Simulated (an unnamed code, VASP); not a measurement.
# Two plane-wave programs on PbO

POSCAR

```
PbO
1.0
    3.9900000000      0.0000000000      0.0000000000
    0.0000000000      3.9900000000      0.0000000000
    0.0000000000      0.0000000000      5.0100000000
Pb O
2 2
Direct
    0.5000000000      0.0000000000      0.7600000000
    0.0000000000      0.5000000000      0.2400000000
    0.5000000000      0.5000000000      0.0000000000
    0.0000000000      0.0000000000      0.0000000000
```

INCAR.step1

```
SYSTEM = PbO
ALGO     = Normal         ! electronic algorithm
EDIFF    = 1E-5           ! SCF threshold, eV
ENCUT    = 660            ! plane-wave cutoff, eV
GGA      = PE             ! functional
GGA_COMPAT= .False.      
ISMEAR   = -1             ! smearing method
KPAR     = 4            
LASPH    = .True.         ! aspherical terms in the spheres
LCHARG   = .False.        ! write CHGCAR
LNONCOLLINEAR= .True.         ! non-collinear magnetism
LREAL    = .False.        ! projectors in reciprocal space
LSORBIT  = .True.         ! spin-orbit coupling
LWAVE    = .True.         ! write WAVECAR
MAGMOM   = 0 0 0 0 0 0 0 0 0 0 0 0 ! initial moments
NBANDS   = 54             ! bands
NELM     = 200            ! most SCF steps
PREC     = Accurate       ! precision mode
SIGMA    = 0.05           ! smearing width, eV
```

INCAR.step2

```
SYSTEM = PbO
ALGO     = Normal         ! electronic algorithm
EDIFF    = 1E-6           ! SCF threshold, eV
ENCUT    = 660            ! plane-wave cutoff, eV
GGA_COMPAT= .False.      
ISIF     = 2              ! what is computed and relaxed
ISMEAR   = -1             ! smearing method
ISTART   = 1            
KPAR     = 4            
LASPH    = .True.         ! aspherical terms in the spheres
LCHARG   = .False.        ! write CHGCAR
LMIXTAU  = .True.       
LNONCOLLINEAR= .True.         ! non-collinear magnetism
LORBIT   = 11             ! projections on sites
LORBMOM  = .True.       
LREAL    = .False.        ! projectors in reciprocal space
LSORBIT  = .True.         ! spin-orbit coupling
LWAVE    = .False.        ! write WAVECAR
MAGMOM   = 0 0 0 0 0 0 0 0 0 0 0 0 ! initial moments
METAGGA  = R2SCAN         ! meta-GGA
NBANDS   = 54             ! bands
NELM     = 200            ! most SCF steps
PREC     = Accurate       ! precision mode
SIGMA    = 0.05           ! smearing width, eV
```

The input KPOINTS:

```
k-points
0
Gamma
  7 7 6
  0 0 0
```

File input.yaml:

```yaml
crystal:
  lattice:
    - [3.99, 0.0, 0.0]
    - [0.0, 3.99, 0.0]
    - [0.0, 0.0, 5.01]
  atoms:
    - { symbol: Pb, position: [0.5, 0.0, 0.76] }
    - { symbol: Pb, position: [0.0, 0.5, 0.24] }
    - { symbol: O, position: [0.5, 0.5, 0.0] }
    - { symbol: O, position: [0.0, 0.0, 0.0] }
hamiltonian:
  xc: r2scan
  pseudopotentials: { kind: paw_fr }
magnetization:
  noncollinear: true
  spin_orbit: true
kpoints:
  mp_grid: { grid: [7, 7, 6] }
  band_path:
    path:
      - [[0.0, 0.0, 0.0], [0.0, 0.5, 0.0], [0.5, 0.5, 0.0], [0.0, 0.0, 0.0], [0.0, 0.0, 0.5], [0.0, 0.5, 0.5], [0.5, 0.5, 0.5], [0.0, 0.0, 0.5]]
      - [[0.0, 0.5, 0.0], [0.0, 0.5, 0.5]]
      - [[0.5, 0.5, 0.0], [0.5, 0.5, 0.5]]
    npoints: 14
scf:
  occupations: { method: fermi_dirac, width: 0.05 }
  n_extra_bands: 10
output:
  forces: true
  stress: true
  eigenvalues: true
  fatbands: false
```

Alike in both runs: functional r2SCAN; k mesh 7 × 7 × 6; occupations fermi-dirac, width 0.05 eV; non-collinear spin, spin-orbit coupling.

|  | VASP | unnamed code |
| --- | --- | --- |
| version | VASP 6.6.1 | unnamed code |
| potentials or method | VASP PAW PBE potentials, release 64 (Pb_d, O) | unnamed-code PAW |
| plane-wave cutoff (eV) | 660 | 500 |
| valence electrons in the cell | 40 | 40 |
| task | single point | band structure |

The unnamed code gave:

```
pressure (GPa)                                                : -0.5
traceless stress, the component that is largest in VASP (GPa) : 0.09
rms of the force components (eV/Å)                            : 0.147
```

Task: What did VASP give for the same quantities?

Result: Pressure (GPa): 0.0; traceless stress, the component that is largest in VASP (GPa): -0.12; rms of the force components (eV/Å): 0.111.

VASP's potentials were made for PBE, not for r2SCAN. Atom by atom the forces differ by 0.036 eV/Å (rms over components).

Noted on the unnamed code's run: the k mesh misses the band edges, so the gap on the mesh is wider than the one along the path.

How long it took:

|  | VASP | unnamed code |
| --- | --- | --- |
| wall time | not given | 78 s |
| run on | 4 cores (one MPI rank each) | 2 threads |
| processor | AMD EPYC 9R45 (Zen 5) | Arm Neoverse V2 |
| launch command | `mpirun -np 4 vasp_ncl > vasp.out` | `dft run input.yaml --threads 2 --pin off --max-ram 5632MiB --backend cpu --events-out ev --progress --plain --runs-dir out` |

Each run was timed once on a host shared with other jobs, which can slow it. A run may also have computed things that aren't shown. The unnamed code was a development build. These times show the scale of the cost.
